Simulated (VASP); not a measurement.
# NaHfIr2 (I4/mmm) in VASP: single point with PBE

Aim: the single point of NaHfIr2 with PBE.

All numbers are computed with VASP 6.6.1; they aren't measurements. Logs are shortened: lines on timing, memory, paths and dates and some standing lists are left out, and cuts for length are marked.

### 1 The cell of the first run

It takes space group I4/mmm (No. 139, tetragonal). Conventional cell: a = 5.316 Å, b = 5.316 Å, c = 5.321 Å, α = 90.00°, β = 90.00°, γ = 90.00°. Na (site symmetry 4/mmm) has 4 Ir at 2.66 Å and 2 Hf at 2.66 Å within 3.5 Å. Hf (site symmetry 4/mmm) has 4 Ir at 2.66 Å and 2 Na at 2.66 Å within 3.5 Å. Ir (site symmetry mmm) has 2 Na at 2.66 Å and 2 Hf at 2.66 Å and 2 Ir at 2.66 Å within 3.5 Å.

The cell was generated, and may not be a known phase.

### 2 Single point, PBE, collinear spin

Input file INCAR:

```
SYSTEM = NaHfIr2
PREC = Accurate
ENCUT = 500
EDIFF = 1E-6
ISMEAR = 0
SIGMA = 0.1
LREAL = .FALSE.
LASPH = .TRUE.
NELM = 200
ALGO = Normal
ISIF = 2
LWAVE = .FALSE.
LCHARG = .FALSE.
ISPIN = 2
MAGMOM = 0 0 1 1
LORBIT = 11
LMAXMIX = 4
GGA = PE
NBANDS = 30
GGA_COMPAT = .FALSE.
```

Input file KPOINTS:

```
Automatic mesh
0
G
  4 4 4
  0 0 0
```

Input file POSCAR:

```
NaHfIr2
1.0
   -2.6579800674      2.6579800674      2.6603789421
    2.6579800674     -2.6579800674      2.6603789421
    2.6579800674      2.6579800674     -2.6603789421
Na Hf Ir
1 1 2
Direct
    0.5000000000      0.5000000000      0.0000000000
    0.0000000000      0.0000000000      0.0000000000
    0.5000000000      0.0000000000      0.5000000000
    0.0000000000      0.5000000000      0.5000000000
```

Potentials or basis: VASP PAW PBE potentials, release 64 (Na_pv, Hf_pv, Ir).

The run is started by

```bash
$ cat potpaw_PBE.64/Na_pv/POTCAR potpaw_PBE.64/Hf_pv/POTCAR potpaw_PBE.64/Ir/POTCAR > POTCAR
$ mpirun -np 1 vasp_std > vasp.out
```

OUTCAR:

```text
SYSTEM = NaHfIr2
   PREC = Accurate
   ENCUT = 500
   EDIFF = 1E-6
   ISMEAR = 0
   LREAL = .FALSE.
   LASPH = .TRUE.
   NELM = 200
   ISIF = 2
   ISPIN = 2
   LORBIT = 11
   GGA = PE

 ion  position               nearest neighbor table
   1  0.500  0.500  0.000-   3 2.66   4 2.66   3 2.66   4 2.66   2 2.66   2 2.66
   2  0.000  0.000  0.000-   3 2.66   4 2.66   4 2.66   3 2.66   1 2.66   1 2.66
   3  0.500  0.000  0.500-   1 2.66   2 2.66   1 2.66   2 2.66   4 2.66   4 2.66
   4  0.000  0.500  0.500-   1 2.66   2 2.66   2 2.66   1 2.66   3 2.66   3 2.66

  LATTYP: Found a body centered tetragonal cell.
 ALAT       =     5.3159601348
 C/A-ratio  =     1.0009025179

  Lattice vectors:

 A1 = (  -2.6579800674,   2.6579800674,   2.6603789421)
 A2 = (   2.6579800674,  -2.6579800674,   2.6603789421)
 A3 = (   2.6579800674,   2.6579800674,  -2.6603789421)

Analysis of symmetry for initial positions (statically):
=====================================================================
 Subroutine PRICEL returns:
 Original cell was already a primitive cell.

 Routine SETGRP: Setting up the symmetry group for a
 body centered tetragonal supercell.

 Subroutine GETGRP returns: Found 16 space group operations
 (whereof 16 operations were pure point group operations)
 out of a pool of 16 trial point group operations.

The static configuration has the point symmetry D_4h.

Analysis of symmetry for dynamics (positions and initial velocities):
=====================================================================
 Subroutine PRICEL returns:
 Original cell was already a primitive cell.

 Routine SETGRP: Setting up the symmetry group for a
 body centered tetragonal supercell.

 Subroutine GETGRP returns: Found 16 space group operations
 (whereof 16 operations were pure point group operations)
 out of a pool of 16 trial point group operations.

The dynamic configuration has the point symmetry D_4h.

Analysis of structural, dynamic, and magnetic symmetry:
=====================================================================
 Subroutine PRICEL returns:
 Original cell was already a primitive cell.

 Routine SETGRP: Setting up the symmetry group for a
 body centered tetragonal supercell.

 Subroutine GETGRP returns: Found 16 space group operations
 (whereof 16 operations were pure point group operations)
 out of a pool of 16 trial point group operations.

The overall configuration has the point symmetry D_4h.

 Subroutine INISYM returns: Found 16 space group operations
 (whereof 16 operations are pure point group operations),
 and found     1 'primitive' translations

----------------------------------------------------------------------------------------

                                     Primitive cell

  volume of cell :      75.1808

  direct lattice vectors                    reciprocal lattice vectors
    -2.657980067  2.657980067  2.660378942     0.000000000  0.188112773  0.187943151
     2.657980067 -2.657980067  2.660378942     0.188112773  0.000000000  0.187943151
     2.657980067  2.657980067 -2.660378942     0.188112773  0.188112773  0.000000000

  length of vectors
     4.605141930  4.605141930  4.605141930     0.265911720  0.265911720  0.266031634

  position of ions in fractional coordinates (direct lattice)
     0.500000000  0.500000000  0.000000000
     0.000000000  0.000000000  0.000000000
     0.500000000  0.000000000  0.500000000
     0.000000000  0.500000000  0.500000000

  ion indices of the primitive-cell ions
   primitive index   ion index
                 1           1
                 2           2
                 3           3
                 4           4

----------------------------------------------------------------------------------------

 KPOINTS: Automatic mesh

Automatic generation of k-mesh.
 Grid dimensions read from file:
 generate k-points for:    4    4    4

 Generating k-lattice:

  Cartesian coordinates                     Fractional coordinates (reciprocal lattice)
     0.000000000  0.047028193  0.046985788     0.250000000  0.000000000 -0.000000000
     0.047028193  0.000000000  0.046985788     0.000000000  0.250000000 -0.000000000
     0.047028193  0.047028193  0.000000000     0.000000000  0.000000000  0.250000000

  Length of vectors
     0.066477930  0.066477930  0.066507909

  Shift w.r.t. Gamma in fractional coordinates (k-lattice)
     0.000000000  0.000000000  0.000000000

 Subroutine IBZKPT returns following result:
 ===========================================

 Found     13 irreducible k-points:

 Following reciprocal coordinates:
            Coordinates               Weight
  0.000000  0.000000  0.000000      1.000000
  0.250000  0.000000 -0.000000      8.000000
  0.500000  0.000000 -0.000000      4.000000
  0.250000  0.250000 -0.000000      8.000000
  0.500000  0.250000 -0.000000     16.000000
 -0.250000  0.250000  0.000000      4.000000
  0.500000  0.500000 -0.000000      2.000000
  0.250000  0.250000  0.250000      2.000000
 -0.250000  0.250000  0.250000      4.000000
  0.500000  0.500000  0.250000      4.000000
 -0.250000  0.500000  0.250000      8.000000
 -0.250000 -0.250000  0.250000      2.000000
  0.500000  0.500000  0.500000      1.000000
   k-points           NKPTS =     13   k-points in BZ     NKDIM =     13   number of bands    NBANDS=     30
   number of dos      NEDOS =    301   number of ions     NIONS =      4
   total plane-waves  NPLWV =  46656
   dimension x,y,z NGX =    36 NGY =   36 NGZ =   36
   dimension x,y,z NGXF=    72 NGYF=   72 NGZF=   72
   ions per type =               1   1   2
   NGX,Y,Z   is equivalent  to a cutoff of  13.00, 13.00, 13.00 a.u.
   NGXF,Y,Z  is equivalent  to a cutoff of  25.99, 25.99, 25.99 a.u.
 SYSTEM =  NaHfIr2
   PREC   = accura    normal or accurate (medium, high low for compatibility)
   ISTART =      0    job   : 0-new  1-cont  2-samecut
   ICHARG =      2    charge: 1-file 2-atom 10-const
   ISPIN  =      2    spin polarized calculation?
   LNONCOLLINEAR =      F non collinear calculations
   LSORBIT =      F    spin-orbit coupling
   LASPH  =      T    aspherical Exc in radial PAW
   ENCUT  =  500.0 eV  36.75 Ry    6.06 a.u.   8.40  8.40  8.40*2*pi/ulx,y,z
   NELM   =    200;   NELMIN=  2; NELMDL= -5     # of ELM steps
   EDIFF  = 0.1E-05   stopping-criterion for ELM
   LREAL  =      F    real-space projection
   EDIFFG = 0.1E-04   stopping-criterion for IOM
   NSW    =      0    number of steps for IOM
   IBRION =     -1    ionic relax: 0-MD 1-quasi-New 2-CG
   NFREE  =      0    steps in history (QN), initial steepest desc. (CG)
   ISIF   =      2    stress and relaxation
   ISYM   =      2    0-nonsym 1-usesym 2-fastsym
   POTIM  = 0.5000    time-step for ionic-motion
   TEBEG  =    0.0;   TEEND  =   0.0 temperature during run
   PSTRESS=    0.0 pullay stress
   NELECT =      35.0000    total number of electrons
   NUPDOWN=      -1.0000    fix difference up-down
   EMIN   =  10.00;   EMAX   =-10.00  energy-range for DOS
   EFERMI =   0.00;   METHOD = LEGACY
   ISMEAR =     0;   SIGMA  =   0.10  broadening in eV -4-tet -1-fermi 0-gaus
   EFERMI_NEDOS =   21; number of points for ismear=-14 and -15
   IALGO  =     38    algorithm
   IMIX   =      4    mixing-type and parameters
     AMIX     =   0.40;   BMIX     =  1.00
     AMIX_MAG =   1.60;   BMIX_MAG =  1.00
  volume/ion in A,a.u.               =      18.80       126.84
  Fermi-wavevector in a.u.,A,eV,Ry     =   1.268806  2.397696 21.903591  1.609869
  Thomas-Fermi vector in A             =   2.401881
   LORBIT       =     11    0 simple, 1 ext, 2 COOP (PROOUT), +10 PAW based schemes
   GGA     = PE    functional components
   LHFCALC =     F    Hartree Fock is set to
   AEXX    =    0.0000 exact exchange contribution
   IVDW    =     0    specifies the selected vdW correction
   LEPSILON=     F    determine dielectric tensor
   LRPA    =     F    only Hartree local field effects (RPA)
 spin polarized calculation
 Gauss-broadening in eV      SIGMA  =   0.10
  energy-cutoff  :      500.00
  volume of cell :       75.18
 maximum number of plane-waves:      1926
 NGX is ok and might be reduce to    36

 number of electron      34.9999988 magnetization      -0.0031790

 number of electron      34.9999988 magnetization       0.0005902

 Free energy of the ion-electron system (eV)
  ---------------------------------------------------
  ext. energy  EPLUGINS =         0.00000000
  ---------------------------------------------------
  free energy    TOTEN  =       -26.34099426 eV

  energy without entropy =      -26.32695056  energy(sigma->0) =      -26.33397241

 E-fermi :   5.1098     XC(G=0): -11.2970

 val. band max:        5.1039244646   @ k =   0.5000   0.5000   0.5000
 cond. band min:       5.1359698068   @ k =  -0.2500   0.2500   0.2500
 fundamental gap:      0.0320453422
 Fermi energy:         5.1098038145

 spin component 1

 k-point     1 :       0.0000    0.0000    0.0000
  band No.  band energies     occupation
      1     -26.7726      1.00000
      2     -26.3468      1.00000
      3     -26.3468      1.00000
      4     -18.7254      1.00000
      5     -18.4524      1.00000
      6     -18.4524      1.00000
[... 405 lines left out ...]
     28      14.1830      0.00000
     29      16.0624      0.00000
 Fermi energy:         5.1098038145

 spin component 2

 k-point     1 :       0.0000    0.0000    0.0000
  band No.  band energies     occupation
      1     -26.7725      1.00000
      2     -26.3468      1.00000
      3     -26.3468      1.00000
      4     -18.7254      1.00000
      5     -18.4525      1.00000
      6     -18.4525      1.00000
[... 405 lines left out ...]
     28      14.1831      0.00000
     29      16.0619      0.00000
 [bands above 29 left out]

------------------------ aborting loop because EDIFF is reached ----------------------------------------

  FORCE on cell =-STRESS in cart. coord.  units (eV):
  Direction    XX          YY          ZZ          XY          YZ          ZX
  --------------------------------------------------------------------------------------
  -------------------------------------------------------------------------------------
  Total       -0.3492576     -0.3492576     -0.0650155      0.0000000      0.0000000      0.0000000
  in kB       -7.4430263     -7.4430263     -1.3855456      0.0000000      0.0000000      0.0000000
  external PRESSURE =      -5.4238661 kB  Pullay stress =       0.0000000 kB

 VOLUME and BASIS-vectors are now :
 -----------------------------------------------------------------------------
  energy-cutoff  :      500.00
  volume of cell :       75.18
      direct lattice vectors                 reciprocal lattice vectors
    -2.657980067  2.657980067  2.660378942     0.000000000  0.188112773  0.187943151
     2.657980067 -2.657980067  2.660378942     0.188112773  0.000000000  0.187943151
     2.657980067  2.657980067 -2.660378942     0.188112773  0.188112773  0.000000000

 POSITION                                       TOTAL-FORCE (eV/Angst)
 -----------------------------------------------------------------------------------
      0.00000      0.00000      2.66038        -0.000000      0.000000      0.000000
      0.00000      0.00000      0.00000         0.000000     -0.000000     -0.000000
      0.00000      2.65798      0.00000         0.000000     -0.000000     -0.000000
      2.65798      0.00000      0.00000        -0.000000     -0.000000      0.000000
 -----------------------------------------------------------------------------------
    total drift:                                0.000000      0.000000     -0.000000

  FREE ENERGIE OF THE ION-ELECTRON SYSTEM (eV)
  ---------------------------------------------------
  free  energy   TOTEN  =       -26.3409942565 eV

  energy  without entropy=      -26.3269505584  energy(sigma->0) =      -26.33397241

 total charge

# of ion       s       p       d       tot
------------------------------------------
    1        0.155   6.047   0.000   6.202
    2        0.355   6.359   1.507   8.221
    3        0.752   0.371   7.096   8.218
    4        0.752   0.371   7.096   8.218
--------------------------------------------------
tot          2.013  13.148  15.699  30.860

 magnetization (x)

# of ion       s       p       d       tot
------------------------------------------
    1        0.000   0.000   0.000   0.000
    2        0.000  -0.000   0.000   0.000
    3       -0.000  -0.000   0.000   0.000
    4       -0.000  -0.000   0.000   0.000
--------------------------------------------------
tot          0.000  -0.000   0.000   0.000
```

Wall time 94 s (1 thread of Intel Xeon 8481C, shared host); peak memory 0.26 GiB.

What came out:

| Property | Result |
| --- | --- |
| Free energy | -26.3410 eV |
| Pressure | -0.5 GPa |
| Net moment | 0.00 μB per cell |
| Valence electrons inside the program's atomic spheres | Na 6.20; Hf 8.22; Ir 8.22 |

Stress tensor (GPa, compression positive):
```
-0.74  0.00  0.00
 0.00 -0.74  0.00
 0.00  0.00 -0.14
```

Levels at points of the mesh, in eV from the Fermi level:
Spin up:
```
           k point  band 14  band 15  band 16  band 17  band 18  band 19  band 20  band 21  band 22  band 23
(0.00, 0.00, 0.00)    -0.50    -0.38     0.17     0.17     1.51     2.77     2.77     4.06     4.12     5.00
(0.50, 0.00, 0.00)    -2.03    -1.91    -1.67    -1.56    -1.51     0.84     1.13     2.19     2.47     3.01
(0.50, 0.50, 0.00)    -1.41    -1.09    -0.83    -0.23     0.09     0.18     0.29     0.65     1.27     1.47
(0.50, 0.50, 0.50)    -0.96    -0.68    -0.21    -0.13    -0.13    -0.01    -0.01     1.12     2.84     2.84
```
Spin down:
| k point | band 15 | band 16 | band 17 | band 18 | band 19 | band 20 | band 21 | band 22 |
| --- | --- | --- | --- | --- | --- | --- | --- | --- |
| (0.00, 0.00, 0.00) | -0.38 | 0.17 | 0.17 | 1.51 | 2.77 | 2.77 | 4.06 | 4.12 |
| (0.50, 0.00, 0.00) | -1.91 | -1.67 | -1.56 | -1.51 | 0.84 | 1.13 | 2.19 | 2.47 |
| (0.50, 0.50, 0.00) | -1.09 | -0.83 | -0.23 | 0.09 | 0.18 | 0.29 | 0.65 | 1.27 |
| (0.50, 0.50, 0.50) | -0.68 | -0.21 | -0.13 | -0.13 | -0.01 | -0.01 | 1.12 | 2.84 |

Caveat: the k points lie up to 0.42 Å⁻¹ apart; spin-orbit coupling is left out, which moves the levels of the heavy elements.
